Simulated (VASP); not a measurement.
# MgSe: single point with r2SCAN

MgSe:

```
Mg Se
1.0
     0.00000    2.98841    2.98841
     2.98841    0.00000    2.98841
     2.98841    2.98841    0.00000
Mg Se
1 1
Direct
  0.00000 0.00000 0.00000
  0.25000 0.25000 0.25000
```

This cell differs from its parent crystal: strain +0.5%.

```yaml
Program: VASP 6.6.1
Task: single point
Functional: r2SCAN
Potentials_or_basis: VASP PAW PBE potentials, release 64 (Mg, Se)
Cutoff: 660 eV
k_mesh: 8 × 8 × 8
Occupations: gaussian, width 0.01 eV
Spin: no spin polarisation
Dipole_correction: no
Further_INCAR_settings: ALGO = Normal; EDIFF = 1e-06; NBANDS = 11
```

```json
{
  "Pressure": "-0.9 GPa",
  "Band gap on the k mesh": "3.25 eV, direct"
}
```

Levels at points of the mesh, in eV from the valence-band top:
```tsv
k point	band 1	band 2	band 3	band 4	band 5	band 6	band 7	band 8	band 9
(0.00, 0.00, 0.00)	-11.95	0.00	0.00	0.00	3.25	7.73	7.73	7.73	10.90
(0.50, 0.00, 0.00)	-11.40	-3.15	-0.36	-0.36	4.85	7.50	7.50	8.73	12.37
(0.50, 0.50, 0.00)	-11.21	-2.88	-1.10	-1.10	3.90	5.48	11.49	12.10	12.10
```

Wall time 73 s on 1 thread of Intel(R) Xeon(R) Platinum 8375C CPU @ 2.90GHz (Ice Lake) (shared host), peak memory 0.22 GiB.

Caveat: the cell differs from its parent crystal (strain +0.5%); the PAW data sets were made with another functional, which shifts forces and pressure a little.
